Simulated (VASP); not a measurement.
BiO4:

```
Bi O
1.0
     4.05484    0.00000    0.00000
     0.00000    4.05484    0.00000
     0.00000    0.00000    4.05484
Bi O
1 4
Direct
  0.00000 0.00000 0.00000
  0.50000 0.00000 0.00000
  0.00000 0.50000 0.00000
  0.00000 0.00000 0.50000
  0.50000 0.50000 0.50000
```

The cell was generated, and may not be a known phase.

| Quantity | Value |
| --- | --- |
| Program | VASP 6.6.1 |
| Task | relaxation of cell and atoms |
| Functional | PBE |
| Potentials or basis | VASP PAW PBE potentials, release 64 (Bi_d, O) |
| Cutoff | 600 eV |
| k mesh | 4 × 4 × 4 |
| Occupations | gaussian, width 0.2 eV |
| Spin | no spin polarisation |

At the start: pressure 9.8 GPa; volume 13.33 Å³/atom.

Q: Where does the relaxation end?

A: Over 3 steps the energy falls by 34.4 meV/atom and the volume is 14.58 Å³/atom (+9.3 %); space group Pm-3m (No. 221, to 0.1 Å) before and after.

The path:
```tsv
step	energy change (eV)	largest force (eV/Å)	pressure (GPa)	volume (Å³)
1	0.0000	0.0000	9.83	66.67
2	-0.1597	0.0000	-2.04	74.88
3	-0.1722	0.0000	0.09	72.88
```

Final structure:
```cif
data_structure
_symmetry_space_group_name_H-M 'P 1'
_symmetry_Int_Tables_number 1
_cell_length_a 4.1771
_cell_length_b 4.1771
_cell_length_c 4.1771
_cell_angle_alpha 90.000
_cell_angle_beta 90.000
_cell_angle_gamma 90.000
_cell_volume 72.88
loop_
_atom_site_label
_atom_site_type_symbol
_atom_site_fract_x
_atom_site_fract_y
_atom_site_fract_z
_atom_site_occupancy
Bi1 Bi 0.00000 0.00000 0.00000 1
O1 O 0.50000 0.00000 0.00000 1
O2 O 0.00000 0.50000 0.00000 1
O3 O 0.00000 0.00000 0.50000 1
O4 O 0.50000 0.50000 0.50000 1
```

Caveat: the k points lie up to 0.38 Å⁻¹ apart in the final cell, too coarse for converged energies and pressures of a metal; an odd number of electrons without spin polarisation forces a metal; a magnetic or distorted state may lie lower.

Timing: the PBE cell relaxation behind this (5 atoms in its input) took 42 s of wall time on one MPI rank of Intel Xeon 8481C. The command was `mpirun -np 1 vasp_std > vasp.out`. The host was shared with other jobs.
